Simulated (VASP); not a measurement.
Write the native input for VASP 6.6.1 that does the following.

```yaml
Task: single point
Functional: PBE
Potentials_or_basis: VASP PAW PBE potentials, release 64 (Sb, Te, O)
Cutoff: 600 eV
k_mesh: 3 × 3 × 4
Occupations: gaussian, width 0.1 eV
Spin: no spin polarisation
Dipole_correction: no
Further_INCAR_settings: ALGO = Normal; EDIFF = 1e-06; NBANDS = 29
```

The structure of Sb2TeO4 lies in POSCAR:

```
Sb2TeO4
1.0
    6.0654453837      0.0000000000      0.0000000000
   -3.0327226919      5.2528297876      0.0000000000
    0.0000000000      0.0000000000      4.0136193268
Sb Te O
2 1 4
Direct
    0.3333333333      0.6666666667      0.2356282653
    0.6666666667      0.3333333333      0.7643717347
    0.0000000000      0.0000000000      0.5000000000
    0.5000000000      0.0000000000      0.0000000000
    0.0000000000      0.5000000000      0.0000000000
    0.5000000000      0.5000000000      0.0000000000
    0.0000000000      0.0000000000      0.0000000000
```

The cell was generated, and may not be a known phase.

The input as run:

INCAR

```
SYSTEM = Sb2TeO4
  ALGO = Normal
  EDIFF = 1E-6
  ENCUT = 600
  GGA = PE
  GGA_COMPAT = .False.
  ISIF = 2
  ISMEAR = 0
  LASPH = .True.
  LCHARG = .False.
  LREAL = .False.
  LWAVE = .False.
  NBANDS = 29
  NELM = 120
  PREC = Accurate
  SIGMA = 0.1
```

KPOINTS

```
k-points
0
Gamma
  3 3 4
  0 0 0
```

Potentials or basis: VASP PAW PBE potentials, release 64 (Sb, Te, O).

Launch:

```console
$ cat potpaw_PBE.64/Sb/POTCAR potpaw_PBE.64/Te/POTCAR potpaw_PBE.64/O/POTCAR > POTCAR
$ mpirun -np 1 vasp_std > vasp.out
```

Results of the run:

```yaml
Pressure: 1.1 GPa
Largest_force: 0.018 eV/Å
Band_gap_on_the_k_mesh: zero (bands 20 and 21 overlap by 1.78 eV)
```

Caveat: the k points lie up to 0.40 Å⁻¹ apart, too coarse for converged energies and pressures of a metal; spin-orbit coupling is left out, which moves the levels of the heavy elements.

It took 58 s on 1 thread of Intel(R) Xeon(R) Processor (Emerald Rapids), with other jobs on the host, peak memory 0.28 GiB.
